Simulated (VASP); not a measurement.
# PbSe (P1) in VASP: relaxation of cell and atoms with PBE

Aim: the relaxation of cell and atoms of PbSe with PBE.

Program: VASP 6.6.1. These are calculated values, not measurements. Logs are shortened: lines on timing, memory, paths and dates and some standing lists are left out, and cuts for length are marked.

## Step 1: The cell of the first run

The typed cell holds 8 atoms: a = 4.391 Å, b = 7.537 Å, c = 7.536 Å, α = 90.61°, β = 89.83°, γ = 89.34°.

## Step 2: Relaxation of cell and atoms, PBE

The input, INCAR:

```
PREC = Accurate
ENCUT = 600
EDIFF = 1E-6
ISMEAR = 0
SIGMA = 0.1
LREAL = F
LASPH = T
NELM = 60
ALGO = Normal
ISIF = 3
LWAVE = F
LCHARG = F
GGA = PE
IBRION = 2
NSW = 80
EDIFFG = -0.025
```

The input, KPOINTS:

```
regular mesh
0
Gamma
  4 2 2
```

The input, POSCAR:

```
PbSe
1.0
    4.3912240290      0.0250145265      0.0065672838
    0.0433264308      7.5364237412     -0.0395682611
    0.0117600686     -0.0409082034      7.5357119492
Pb Se
4 4
Direct
    0.4326238544      0.1546739970      0.7437141627
    0.0406939495      0.6770519166      0.7566305896
    0.9428643005      0.3407419954      0.2486119323
    0.5074937238      0.8231345366      0.2487418568
    0.0017879955      0.0327989637      0.0058400997
    0.5030863166      0.4862029710      0.0209500460
    0.0365646874     -0.0246718883      0.5010520619
    0.5348851723      0.5100675080      0.4744592510
```

Potentials or basis: VASP PAW PBE potentials, release 64 (Pb_d, Se).

The run is started by

```sh
$ cat potpaw_PBE.64/Pb_d/POTCAR potpaw_PBE.64/Se/POTCAR > POTCAR
$ mpirun -np 1 vasp_std > vasp.out
```

OUTCAR:

```text
PREC = Accurate
   ENCUT = 600
   EDIFF = 1E-6
   ISMEAR = 0
   LREAL = F
   LASPH = T
   NELM = 60
   ISIF = 3
   GGA = PE
   IBRION = 2
   NSW = 80
   EDIFFG = -0.025

 ion  position               nearest neighbor table
   1  0.433  0.155  0.744-   7 2.87   5 2.89   6 3.26   5 3.32   8 3.41   2 4.01
   2  0.041  0.677  0.757-   7 2.98   6 3.19   5 3.26   8 3.27   8 3.33   6 3.42   1 4.01
   3  0.943  0.341  0.249-   8 2.76   6 2.81   5 2.95   6 3.21   8 3.37   7 3.39   4 4.09
   4  0.507  0.823  0.249-   8 2.92   7 3.01   6 3.05   7 3.22   5 3.27   5 3.28   3 4.09
   5  0.002  0.033  0.006-   1 2.89   3 2.95   2 3.26   4 3.27   4 3.28   1 3.32
   6  0.503  0.486  0.021-   3 2.81   4 3.05   2 3.19   3 3.21   1 3.26   2 3.42
   7  0.037  0.975  0.501-   1 2.87   2 2.98   4 3.01   4 3.22   3 3.39
   8  0.535  0.510  0.474-   3 2.76   4 2.92   2 3.27   2 3.33   3 3.37   1 3.41

  LATTYP: Found a triclinic cell.
 ALAT       =     8.6791480229
 B/A-ratio  =     0.5059598217
 C/A-ratio  =     0.8682686528
 COS(alpha) =     0.0030251012
 COS(beta)  =     0.0107954789
 COS(gamma) =     0.4960283333

  Lattice vectors:

 A1 = (   4.3478975982,  -7.5114092147,   0.0461355449)
 A2 = (   4.3912240290,   0.0250145265,   0.0065672838)
 A3 = (   0.0117600686,  -0.0409082034,   7.5357119492)

Analysis of symmetry for initial positions (statically):
=====================================================================
 Subroutine PRICEL returns:
 Original cell was already a primitive cell.

 Routine SETGRP: Setting up the symmetry group for a
 triclinic supercell.

 Subroutine GETGRP returns: Found  1 space group operations
 (whereof  1 operations were pure point group operations)
 out of a pool of  2 trial point group operations.

The static configuration has the point symmetry C_1 .

Analysis of symmetry for dynamics (positions and initial velocities):
=====================================================================
 Subroutine PRICEL returns:
 Original cell was already a primitive cell.

 Routine SETGRP: Setting up the symmetry group for a
 triclinic supercell.

 Subroutine GETGRP returns: Found  1 space group operations
 (whereof  1 operations were pure point group operations)
 out of a pool of  2 trial point group operations.

The dynamic configuration has the point symmetry C_1 .

 Subroutine INISYM returns: Found  1 space group operations
 (whereof  1 operations are pure point group operations),
 and found     1 'primitive' translations

----------------------------------------------------------------------------------------

                                     Primitive cell

  volume of cell :     249.3719

  direct lattice vectors                    reciprocal lattice vectors
     4.391224029  0.025014526  0.006567284     0.227734949 -0.001311137 -0.000362516
     0.043326431  7.536423741 -0.039568261    -0.000756985  0.132697070  0.000721538
     0.011760069 -0.040908203  7.535711949    -0.000202443  0.000697904  0.132705568

  length of vectors
     4.391300187  7.536652150  7.535832161     0.227739011  0.132701191  0.132707557

  position of ions in fractional coordinates (direct lattice)
     0.432623854  0.154673997  0.743714163
     0.040693950  0.677051917  0.756630590
     0.942864300  0.340741995  0.248611932
     0.507493724  0.823134537  0.248741857
     0.001787996  0.032798964  0.005840100
     0.503086317  0.486202971  0.020950046
     0.036564687  0.975328112  0.501052062
     0.534885172  0.510067508  0.474459251

  ion indices of the primitive-cell ions
   primitive index   ion index
                 1           1
                 2           2
                 3           3
                 4           4
                 5           5
                 6           6
                 7           7
                 8           8

----------------------------------------------------------------------------------------

 KPOINTS: regular mesh

Automatic generation of k-mesh.
 Grid dimensions read from file:
 generate k-points for:    4    2    2

 Generating k-lattice:

  Cartesian coordinates                     Fractional coordinates (reciprocal lattice)
     0.056933737 -0.000327784 -0.000090629     0.250000000 -0.000000000  0.000000000
    -0.000378493  0.066348535  0.000360769    -0.000000000  0.500000000  0.000000000
    -0.000101222  0.000348952  0.066352784     0.000000000  0.000000000  0.500000000

  Length of vectors
     0.056934753  0.066350595  0.066353779

  Shift w.r.t. Gamma in fractional coordinates (k-lattice)
     0.000000000  0.000000000  0.000000000

 Subroutine IBZKPT returns following result:
 ===========================================

 Found     12 irreducible k-points:

 Following reciprocal coordinates:
            Coordinates               Weight
  0.000000  0.000000  0.000000      1.000000
  0.250000 -0.000000  0.000000      2.000000
  0.500000 -0.000000  0.000000      1.000000
 -0.000000  0.500000  0.000000      1.000000
  0.250000  0.500000 -0.000000      2.000000
  0.500000  0.500000  0.000000      1.000000
  0.000000  0.000000  0.500000      1.000000
  0.250000  0.000000  0.500000      2.000000
  0.500000 -0.000000  0.500000      1.000000
  0.000000  0.500000  0.500000      1.000000
  0.250000  0.500000  0.500000      2.000000
  0.500000  0.500000  0.500000      1.000000
   k-points           NKPTS =     12   k-points in BZ     NKDIM =     12   number of bands    NBANDS=     48
   number of dos      NEDOS =    301   number of ions     NIONS =      8
   total plane-waves  NPLWV = 129600
   dimension x,y,z NGX =    36 NGY =   60 NGZ =   60
   dimension x,y,z NGXF=    72 NGYF=  120 NGZF=  120
   ions per type =               4   4
   NGX,Y,Z   is equivalent  to a cutoff of  13.63, 13.23, 13.24 a.u.
   NGXF,Y,Z  is equivalent  to a cutoff of  27.26, 26.47, 26.47 a.u.
 SYSTEM =  unknown system
   PREC   = accura    normal or accurate (medium, high low for compatibility)
   ISTART =      0    job   : 0-new  1-cont  2-samecut
   ICHARG =      2    charge: 1-file 2-atom 10-const
   ISPIN  =      1    spin polarized calculation?
   LNONCOLLINEAR =      F non collinear calculations
   LSORBIT =      F    spin-orbit coupling
   LASPH  =      T    aspherical Exc in radial PAW
   ENCUT  =  600.0 eV  44.10 Ry    6.64 a.u.   8.77 15.05 15.05*2*pi/ulx,y,z
   NELM   =     60;   NELMIN=  2; NELMDL= -5     # of ELM steps
   EDIFF  = 0.1E-05   stopping-criterion for ELM
   LREAL  =      F    real-space projection
   EDIFFG = -.3E-01   stopping-criterion for IOM
   NSW    =     80    number of steps for IOM
   IBRION =      2    ionic relax: 0-MD 1-quasi-New 2-CG
   NFREE  =      1    steps in history (QN), initial steepest desc. (CG)
   ISIF   =      3    stress and relaxation
   ISYM   =      2    0-nonsym 1-usesym 2-fastsym
   POTIM  = 0.5000    time-step for ionic-motion
   TEBEG  =    0.0;   TEEND  =   0.0 temperature during run
   PSTRESS=    0.0 pullay stress
   NELECT =      80.0000    total number of electrons
   NUPDOWN=      -1.0000    fix difference up-down
   EMIN   =  10.00;   EMAX   =-10.00  energy-range for DOS
   EFERMI =   0.00;   METHOD = LEGACY
   ISMEAR =     0;   SIGMA  =   0.10  broadening in eV -4-tet -1-fermi 0-gaus
   EFERMI_NEDOS =   21; number of points for ismear=-14 and -15
   IALGO  =     38    algorithm
   IMIX   =      4    mixing-type and parameters
     AMIX     =   0.40;   BMIX     =  1.00
     AMIX_MAG =   1.60;   BMIX_MAG =  1.00
  volume/ion in A,a.u.               =      31.17       210.36
  Fermi-wavevector in a.u.,A,eV,Ry     =   1.120699  2.117814 17.088458  1.255966
  Thomas-Fermi vector in A             =   2.257347
   LORBIT       =      0    0 simple, 1 ext, 2 COOP (PROOUT), +10 PAW based schemes
   GGA     = PE    functional components
   LHFCALC =     F    Hartree Fock is set to
   AEXX    =    0.0000 exact exchange contribution
   IVDW    =     0    specifies the selected vdW correction
   LEPSILON=     F    determine dielectric tensor
   LRPA    =     F    only Hartree local field effects (RPA)
 conjugate gradient relaxation of ions
 non-spin polarized calculation
 Gauss-broadening in eV      SIGMA  =   0.10
  energy-cutoff  :      600.00
  volume of cell :      249.37
 maximum number of plane-waves:      8370
 NGX is ok and might be reduce to    36

--------------------------------------- Ionic step        1  -------------------------------------------

 number of electron      80.0000000 magnetization

 Free energy of the ion-electron system (eV)
  ---------------------------------------------------
  ext. energy  EPLUGINS =         0.00000000
  ---------------------------------------------------
  free energy    TOTEN  =       -31.26445074 eV

  energy without entropy =      -31.26439417  energy(sigma->0) =      -31.26442245

------------------------ aborting loop because EDIFF is reached ----------------------------------------

  FORCE on cell =-STRESS in cart. coord.  units (eV):
  Direction    XX          YY          ZZ          XY          YZ          ZX
  --------------------------------------------------------------------------------------
  -------------------------------------------------------------------------------------
  Total       -0.0495924      0.5946626      3.6603664     -0.7166030      0.7751211     -0.3936971
  in kB       -0.3186241      3.8206188     23.5173079     -4.6040675      4.9800372     -2.5294451
  external PRESSURE =       9.0064342 kB  Pullay stress =       0.0000000 kB
[... 107 lines left out ...]
  FREE ENERGIE OF THE ION-ELECTRON SYSTEM (eV)
  ---------------------------------------------------
  free  energy   TOTEN  =       -31.5821854330 eV

  energy  without entropy=      -31.5821695208  energy(sigma->0) =      -31.58217748

[... ionic steps 4 to 33 ...]

--------------------------------------- Ionic step       34  -------------------------------------------

 number of electron      79.9999992 magnetization

------------------------ aborting loop because EDIFF is reached ----------------------------------------

  FORCE on cell =-STRESS in cart. coord.  units (eV):
  Direction    XX          YY          ZZ          XY          YZ          ZX
  --------------------------------------------------------------------------------------
  -------------------------------------------------------------------------------------
  Total        0.0227360     -0.0506557     -0.0175186      0.0014685     -0.1474731     -0.0780434
  in kB        0.1424971     -0.3174830     -0.1097975      0.0092039     -0.9242834     -0.4891350
  external PRESSURE =      -0.0949278 kB  Pullay stress =       0.0000000 kB
[... 69 lines left out ...]
  energy  without entropy=      -31.9500128014  energy(sigma->0) =      -31.95001585

--------------------------------------- Ionic step       36  -------------------------------------------

 number of electron      79.9999993 magnetization

 Free energy of the ion-electron system (eV)
  ---------------------------------------------------
  ext. energy  EPLUGINS =         0.00000000
  ---------------------------------------------------
  free energy    TOTEN  =       -31.95038425 eV

  energy without entropy =      -31.95037673  energy(sigma->0) =      -31.95038049

 E-fermi :   3.9316     XC(G=0):  -8.9628

 val. band max:        3.6662470604   @ k =   0.0000   0.0000   0.0000
 cond. band min:       4.1934295148   @ k =   0.0000   0.0000   0.0000
 fundamental gap:      0.5271824544
 Fermi energy:         3.9315704697

 k-point     1 :       0.0000    0.0000    0.0000
  band No.  band energies     occupation
      1     -12.8924      2.00000
      2     -12.8823      2.00000
      3     -12.8473      2.00000
      4     -12.8424      2.00000
      5     -12.8413      2.00000
      6     -12.8357      2.00000
[... 636 lines left out ...]
  FREE ENERGIE OF THE ION-ELECTRON SYSTEM (eV)
  ---------------------------------------------------
  free  energy   TOTEN  =       -31.9503842506 eV

  energy  without entropy=      -31.9503767287  energy(sigma->0) =      -31.95038049

 reached required accuracy - stopping structural energy minimisation
```

Wall time 31 min (1 thread of Intel Xeon 6975P-C (Granite Rapids), shared host); peak memory 0.43 GiB.

Results:

```yaml
Free_energy: -31.9504 eV
Relaxed_volume: 31.97 Å³/atom
Relaxed_cell: a = 4.271 Å, b = 7.634 Å, c = 7.843 Å, α = 89.97°, β = 89.80°, γ = 89.89°
Space_group_after_relaxing_to_0.1_Å: Pnma (No. 62)
Energy_gained_by_relaxing: 85.7 meV/atom
Ionic_steps: 36
Pressure_after_relaxing: 0.0 GPa
Largest_force_after_relaxing: 0.021 eV/Å
Band_gap_on_the_k_mesh: 0.53 eV
```

Forces in eV/Å, atoms in the order of the input:
```
Pb   0.003  0.007  0.011
Pb   0.005 -0.005  0.005
Pb   0.003  0.001 -0.003
Pb   0.005  0.001  0.001
Se  -0.012 -0.012  0.005
Se  -0.007  0.007 -0.019
Se   0.003 -0.001  0.007
Se   0.000  0.003 -0.007
```

The path:
| step | energy change (eV) | largest force (eV/Å) | pressure (GPa) | volume (Å³) |
| --- | --- | --- | --- | --- |
| 1 | 0.0000 | 1.6477 | 0.90 | 249.37 |
| 2 | -0.2628 | 0.8838 | -0.86 | 255.70 |
| 3 | -0.3177 | 0.5132 | -1.89 | 260.41 |
| 4 | -0.4849 | 0.3809 | -0.28 | 248.04 |
| 5 | -0.5008 | 0.3969 | 0.51 | 243.23 |
| 6 | -0.5433 | 0.2928 | 0.33 | 243.82 |
| 7 | -0.5740 | 0.3313 | 0.14 | 244.88 |
| 8 | -0.5993 | 0.2184 | -0.13 | 246.62 |
| 9 | -0.6142 | 0.2141 | -0.52 | 249.45 |
| 10 | -0.6256 | 0.1768 | 0.18 | 246.10 |
| 11 | -0.6256 | 0.1746 | 0.18 | 246.10 |
| 12 | -0.6340 | 0.1349 | 0.17 | 246.44 |
| 13 | -0.6418 | 0.0909 | 0.18 | 247.00 |
| 14 | -0.6427 | 0.1173 | 0.19 | 247.27 |
| 15 | -0.6492 | 0.1243 | -0.18 | 250.19 |
| 16 | -0.6499 | 0.1270 | -0.29 | 251.26 |
| 17 | -0.6554 | 0.1032 | -0.12 | 250.98 |
| 18 | -0.6574 | 0.0928 | 0.05 | 250.72 |
| 19 | -0.6575 | 0.0984 | 0.09 | 250.67 |
| 20 | -0.6605 | 0.1045 | 0.06 | 251.24 |
| 21 | -0.6668 | 0.1422 | 0.00 | 252.90 |
| 22 | -0.6654 | 0.2390 | 0.00 | 256.20 |
| 23 | -0.6688 | 0.1608 | -0.01 | 254.19 |
| 24 | -0.6734 | 0.1381 | 0.00 | 254.73 |
| 25 | -0.6796 | 0.1188 | 0.06 | 256.33 |
| 26 | -0.6819 | 0.0789 | -0.06 | 257.06 |
| 27 | -0.6826 | 0.0441 | -0.18 | 257.87 |
| 28 | -0.6838 | 0.0421 | -0.01 | 256.91 |
| 29 | -0.6838 | 0.0423 | 0.02 | 256.77 |
| 30 | -0.6842 | 0.0334 | 0.01 | 256.72 |
| 31 | -0.6848 | 0.0312 | -0.01 | 256.58 |
| 32 | -0.6852 | 0.0282 | -0.01 | 256.41 |
| 33 | -0.6855 | 0.0264 | -0.01 | 256.15 |
| 34 | -0.6852 | 0.0498 | -0.01 | 255.63 |
| 35 | -0.6856 | 0.0329 | 0.00 | 256.00 |
| 36 | -0.6859 | 0.0213 | 0.00 | 255.74 |

Final structure:
```cif
data_structure
_symmetry_space_group_name_H-M 'P 1'
_symmetry_Int_Tables_number 1
_cell_length_a 4.2711
_cell_length_b 7.6340
_cell_length_c 7.8433
_cell_angle_alpha 89.968
_cell_angle_beta 89.800
_cell_angle_gamma 89.891
_cell_volume 255.74
loop_
_atom_site_label
_atom_site_type_symbol
_atom_site_fract_x
_atom_site_fract_y
_atom_site_fract_z
_atom_site_occupancy
Pb1 Pb 0.50337 0.17218 0.78222 1
Pb2 Pb 0.99672 0.67231 0.71718 1
Pb3 Pb 0.00057 0.32773 0.21763 1
Pb4 Pb 0.49817 0.82769 0.28237 1
Se1 Se 0.00346 0.01598 0.99090 1
Se2 Se 0.50253 0.48428 0.00962 1
Se3 Se 0.99642 0.98450 0.49073 1
Se4 Se 0.49876 0.51533 0.50934 1
```

Caveat: spin-orbit coupling is left out, which moves the levels of the heavy elements. A k mesh can miss the band edges.
